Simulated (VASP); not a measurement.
Cd3S5, 8 atoms in the cell. Symmetry: P-62m, No. 189, hexagonal system. Conventional cell: a = 6.822 Å, b = 6.822 Å, c = 5.442 Å, α = 90.00°, β = 90.00°, γ = 120.00°. Cd (site symmetry m2m) has 5 S at 2.50 to 2.66 Å within 3.3 Å. Within 3.1 Å of S (site symmetry 3) lie 2 S at 2.36 to 3.08 Å and 3 Cd at 2.66 Å. S (site symmetry -62m) has 3 Cd at 2.50 Å within 3.3 Å. The cell was generated, and may not be a known phase.

| Quantity | Value |
| --- | --- |
| Program | VASP 6.6.1 |
| Task | single point |
| Functional | PBE |
| Potentials or basis | VASP PAW PBE potentials, release 64 (Cd, S) |
| Cutoff | 520 eV |
| k mesh | 3 × 3 × 2 |
| Occupations | gaussian, width 0.2 eV |
| Spin | no spin polarisation |
| Dipole correction | no |
| Further INCAR settings | ALGO = Normal; EDIFF = 1e-06; NBANDS = 43 |

Potentials or basis: VASP PAW PBE potentials, release 64 (Cd, S).

Command:

```bash
$ cat potpaw_PBE.64/Cd/POTCAR potpaw_PBE.64/S/POTCAR > POTCAR
$ mpirun -np 1 vasp_std > vasp.out
```

Hardware: 1 thread of Intel(R) Xeon(R) 6975P-C (Granite Rapids) (shared host).

Question: How long does it take, and how much memory?

Answer: Wall time 43 s on 1 thread of Intel(R) Xeon(R) 6975P-C (Granite Rapids), with other jobs on the host, peak memory 0.33 GiB. Counts: scf iterations 15, k points 6.
